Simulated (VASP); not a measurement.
# Sc (Pm-3m) in VASP: single point with LDA

Aim: the single point of Sc with LDA.

Program: VASP 6.6.1. These are calculated values, not measurements. Logs are shortened: lines on timing, memory, paths and dates and some standing lists are left out, and cuts for length are marked.

## (1) The cell of the first run

It takes space group Pm-3m (No. 221, cubic). The conventional cell has a = 2.096 Å, b = 2.096 Å, c = 2.096 Å, α = 90.00°, β = 90.00°, γ = 90.00°. Sc (site symmetry m-3m) has 6 Sc at 2.10 Å within 2.8 Å.

This isn't the form of Sc at room conditions, which is hcp.

## (2) Single point, LDA

INCAR

```
SYSTEM = Sc
ALGO = Normal
EDIFF = 1E-6
ENCUT = 500
GGA_COMPAT = .FALSE.
ISIF = 2
ISMEAR = -1
LASPH = .TRUE.
LCHARG = .FALSE.
LREAL = .FALSE.
LWAVE = .FALSE.
NBANDS = 12
NELM = 120
PREC = Accurate
SIGMA = 0.05
```

KPOINTS

```
Automatic mesh
0
Gamma
  15 15 15
  0.5 0.5 0.5
```

POSCAR

```
Sc
1.0
    2.0964456456      0.0000000000      0.0000000000
    0.0000000000      2.0964456456      0.0000000000
    0.0000000000      0.0000000000      2.0964456456
Sc
1
Direct
    0.0000000000      0.0000000000      0.0000000000
```

Potentials or basis: VASP PAW LDA potentials, release 64 (Sc_sv).

Started as:

```sh
> cat potpaw_LDA.64/Sc_sv/POTCAR > POTCAR
> mpirun -np 1 vasp_std > vasp.out
```

OUTCAR:

```text
SYSTEM = Sc
   EDIFF = 1E-6
   ENCUT = 500
   ISIF = 2
   ISMEAR = -1
   LASPH = .TRUE.
   LREAL = .FALSE.
   NELM = 120
   PREC = Accurate

 ion  position               nearest neighbor table
   1  0.000  0.000  0.000-

  LATTYP: Found a simple cubic cell.
 ALAT       =     2.0964456456

  Lattice vectors:

 A1 = (   2.0964456456,   0.0000000000,   0.0000000000)
 A2 = (   0.0000000000,   2.0964456456,   0.0000000000)
 A3 = (   0.0000000000,   0.0000000000,   2.0964456456)

Analysis of symmetry for initial positions (statically):
=====================================================================
 Subroutine PRICEL returns:
 Original cell was already a primitive cell.

 Routine SETGRP: Setting up the symmetry group for a
 simple cubic supercell.

 Subroutine GETGRP returns: Found 48 space group operations
 (whereof 48 operations were pure point group operations)
 out of a pool of 48 trial point group operations.

The static configuration has the point symmetry O_h .

Analysis of symmetry for dynamics (positions and initial velocities):
=====================================================================
 Subroutine PRICEL returns:
 Original cell was already a primitive cell.

 Routine SETGRP: Setting up the symmetry group for a
 simple cubic supercell.

 Subroutine GETGRP returns: Found 48 space group operations
 (whereof 48 operations were pure point group operations)
 out of a pool of 48 trial point group operations.

The dynamic configuration has the point symmetry O_h .

 Subroutine INISYM returns: Found 48 space group operations
 (whereof 48 operations are pure point group operations),
 and found     1 'primitive' translations

----------------------------------------------------------------------------------------

                                     Primitive cell

  volume of cell :       9.2141

  direct lattice vectors                    reciprocal lattice vectors
     2.096445646  0.000000000  0.000000000     0.476997819  0.000000000  0.000000000
     0.000000000  2.096445646  0.000000000     0.000000000  0.476997819  0.000000000
     0.000000000  0.000000000  2.096445646     0.000000000  0.000000000  0.476997819

  length of vectors
     2.096445646  2.096445646  2.096445646     0.476997819  0.476997819  0.476997819

  position of ions in fractional coordinates (direct lattice)
     0.000000000  0.000000000  0.000000000

  ion indices of the primitive-cell ions
   primitive index   ion index
                 1           1

----------------------------------------------------------------------------------------

 KPOINTS: Automatic mesh

Automatic generation of k-mesh.
 Grid dimensions read from file:
 generate k-points for:   15   15   15

 Generating k-lattice:

  Cartesian coordinates                     Fractional coordinates (reciprocal lattice)
     0.031799855  0.000000000  0.000000000     0.066666667  0.000000000  0.000000000
     0.000000000  0.031799855  0.000000000     0.000000000  0.066666667  0.000000000
     0.000000000  0.000000000  0.031799855     0.000000000  0.000000000  0.066666667

  Length of vectors
     0.031799855  0.031799855  0.031799855

  Shift w.r.t. Gamma in fractional coordinates (k-lattice)
     0.500000000  0.500000000  0.500000000

 Subroutine IBZKPT returns following result:
 ===========================================

 Found    120 irreducible k-points:

 Following reciprocal coordinates:
            Coordinates               Weight
  0.033333  0.033333  0.033333      8.000000
  0.100000  0.033333  0.033333     24.000000
  0.166667  0.033333  0.033333     24.000000
  0.233333  0.033333  0.033333     24.000000
  0.300000  0.033333  0.033333     24.000000
  0.366667  0.033333  0.033333     24.000000
[... 16 lines left out ...]
  0.300000  0.233333  0.033333     48.000000
  0.366667  0.233333  0.033333     48.000000
 [... further k-points ...]
   k-points           NKPTS =    120   k-points in BZ     NKDIM =    120   number of bands    NBANDS=     12
   number of dos      NEDOS =    301   number of ions     NIONS =      1
   total plane-waves  NPLWV =   4096
   dimension x,y,z NGX =    16 NGY =   16 NGZ =   16
   dimension x,y,z NGXF=    32 NGYF=   32 NGZF=   32
   ions per type =               1
   NGX,Y,Z   is equivalent  to a cutoff of  12.69, 12.69, 12.69 a.u.
   NGXF,Y,Z  is equivalent  to a cutoff of  25.38, 25.38, 25.38 a.u.
 SYSTEM =  Sc
   PREC   = accura    normal or accurate (medium, high low for compatibility)
   ISTART =      0    job   : 0-new  1-cont  2-samecut
   ICHARG =      2    charge: 1-file 2-atom 10-const
   ISPIN  =      1    spin polarized calculation?
   LNONCOLLINEAR =      F non collinear calculations
   LSORBIT =      F    spin-orbit coupling
   LASPH  =      T    aspherical Exc in radial PAW
   ENCUT  =  500.0 eV  36.75 Ry    6.06 a.u.   3.82  3.82  3.82*2*pi/ulx,y,z
   NELM   =    120;   NELMIN=  2; NELMDL= -5     # of ELM steps
   EDIFF  = 0.1E-05   stopping-criterion for ELM
   LREAL  =      F    real-space projection
   EDIFFG = 0.1E-04   stopping-criterion for IOM
   NSW    =      0    number of steps for IOM
   IBRION =     -1    ionic relax: 0-MD 1-quasi-New 2-CG
   NFREE  =      0    steps in history (QN), initial steepest desc. (CG)
   ISIF   =      2    stress and relaxation
   ISYM   =      2    0-nonsym 1-usesym 2-fastsym
   POTIM  = 0.5000    time-step for ionic-motion
   TEBEG  =    0.0;   TEEND  =   0.0 temperature during run
   PSTRESS=    0.0 pullay stress
   NELECT =      11.0000    total number of electrons
   NUPDOWN=      -1.0000    fix difference up-down
   EMIN   =  10.00;   EMAX   =-10.00  energy-range for DOS
   EFERMI =   0.00;   METHOD = LEGACY
   ISMEAR =    -1;   SIGMA  =   0.05  broadening in eV -4-tet -1-fermi 0-gaus
   EFERMI_NEDOS =   21; number of points for ismear=-14 and -15
   IALGO  =     38    algorithm
   IMIX   =      4    mixing-type and parameters
     AMIX     =   0.40;   BMIX     =  1.00
     AMIX_MAG =   1.60;   BMIX_MAG =  1.00
  volume/ion in A,a.u.               =       9.21        62.18
  Fermi-wavevector in a.u.,A,eV,Ry     =   1.736689  3.281867 41.036390  3.016090
  Thomas-Fermi vector in A             =   2.810056
   LORBIT       =      0    0 simple, 1 ext, 2 COOP (PROOUT), +10 PAW based schemes
   GGA     = CA    functional components
   LHFCALC =     F    Hartree Fock is set to
   AEXX    =    0.0000 exact exchange contribution
   IVDW    =     0    specifies the selected vdW correction
   LEPSILON=     F    determine dielectric tensor
   LRPA    =     F    only Hartree local field effects (RPA)
 non-spin polarized calculation
  energy-cutoff  :      500.00
  volume of cell :        9.21
 maximum number of plane-waves:       251
 NGX is ok and might be reduce to    16

 number of electron      10.9999998 magnetization

 Free energy of the ion-electron system (eV)
  ---------------------------------------------------
  ext. energy  EPLUGINS =         0.00000000
  ---------------------------------------------------
  free energy    TOTEN  =        -2.04605319 eV

  energy without entropy =       -2.03904071  energy(sigma->0) =       -2.04254695

 E-fermi :  11.5529     XC(G=0): -15.0052

 val. band max:       11.5250761231   @ k =   0.5000   0.1000   0.1000
 cond. band min:      11.5538680380   @ k =   0.4333   0.2333   0.2333
 fundamental gap:      0.0287919150
 Fermi energy:        11.5529180414

 k-point     1 :       0.0333    0.0333    0.0333
  band No.  band energies     occupation
      1     -38.6926      2.00000
      2     -12.8940      2.00000
      3     -12.8829      2.00000
      4     -12.8829      2.00000
      5       8.4010      2.00000
      6       8.5430      2.00000
      7       8.5430      2.00000
      8      21.4665      0.00000
      9      21.5218      0.00000
     10      21.5218      0.00000
     11      38.4951      0.00000
     12      38.5025      0.00000

 k-point     2 :       0.1000    0.0333    0.0333
  band No.  band energies     occupation
      1     -38.5585      2.00000
      2     -13.6312      2.00000
      3     -12.8262      2.00000
      4     -12.8195      2.00000
      5       8.6679      2.00000
      6       8.6795      2.00000
      7       9.5022      2.00000
      8      20.8648      0.00000
      9      20.8911      0.00000
     10      21.5609      0.00000
     11      36.4666      0.00000
     12      39.1484      0.00000

 k-point     3 :       0.1667    0.0333    0.0333
  band No.  band energies     occupation
      1     -38.3056      2.00000
      2     -14.8747      2.00000
      3     -12.7076      2.00000
      4     -12.7018      2.00000
      5       8.9371      2.00000
      6       9.1149      2.00000
      7      11.1895      1.99861
      8      19.8427      0.00000
      9      19.8573      0.00000
     10      21.6515      0.00000
     11      34.0670      0.00000
     12      39.8204      0.00000
[... 286 lines left out ...]
 k-point    23 :       0.3000    0.2333    0.0333
  band No.  band energies     occupation
      1     -36.8895      2.00000
      2     -17.1517      2.00000
      3     -15.5670      2.00000
      4     -12.0690      2.00000
      5       9.9595      2.00000
      6      11.2324      1.99672
      7      15.6906      0.00000
      8      17.7007      0.00000
      9      19.1720      0.00000
     10      19.5438      0.00000
     11      31.4174      0.00000
     12      35.6989      0.00000

 k-point    24 :       0.3667    0.2333    0.0333
  band No.  band energies     occupation
      1     -36.5464      2.00000
      2     -18.2453      2.00000
      3     -15.3419      2.00000
      4     -11.9267      2.00000
      5       9.2404      2.00000
      6      11.6015      0.54929
      7      16.3444      0.00000
      8      16.9813      0.00000
      9      19.5419      0.00000
     10      20.6614      0.00000
     11      30.2036      0.00000
     12      35.9589      0.00000

 [... further k-points ...]
[... 5 lines left out ...]
  --------------------------------------------------------------------------------------
  -------------------------------------------------------------------------------------
  Total       11.4559595     11.4559595     11.4559595     -0.0000000      0.0000000     -0.0000000
  in kB     1992.0087065   1992.0087065   1992.0087065     -0.0000000      0.0000000     -0.0000000
  external PRESSURE =    1992.0087065 kB  Pullay stress =       0.0000000 kB

 VOLUME and BASIS-vectors are now :
 -----------------------------------------------------------------------------
  energy-cutoff  :      500.00
  volume of cell :        9.21
      direct lattice vectors                 reciprocal lattice vectors
     2.096445646  0.000000000  0.000000000     0.476997819  0.000000000  0.000000000
     0.000000000  2.096445646  0.000000000     0.000000000  0.476997819  0.000000000
     0.000000000  0.000000000  2.096445646     0.000000000  0.000000000  0.476997819

 POSITION                                       TOTAL-FORCE (eV/Angst)
 -----------------------------------------------------------------------------------
      0.00000      0.00000      0.00000         0.000000      0.000000      0.000000
 -----------------------------------------------------------------------------------
    total drift:                               -0.000000      0.000000      0.000000

  FREE ENERGIE OF THE ION-ELECTRON SYSTEM (eV)
  ---------------------------------------------------
  free  energy   TOTEN  =        -2.0460531906 eV

  energy  without entropy=       -2.0390407099  energy(sigma->0) =       -2.04254695
```

It took 5.2 s on 1 thread of Intel Xeon 8481C, shared host; peak memory 0.12 GiB.

Results:

```yaml
Free_energy: -2.0461 eV
Pressure: 199.2 GPa
Band_gap_on_the_k_mesh: zero (an odd number of electrons rules out a gap without spin polarisation)
```

Caveat: atoms lie so close that the PAW spheres overlap strongly, which falsifies energies and pressures; the cell stands under pressure.

The gap in the log of VASP goes by the Fermi energy; the results here count the filled bands.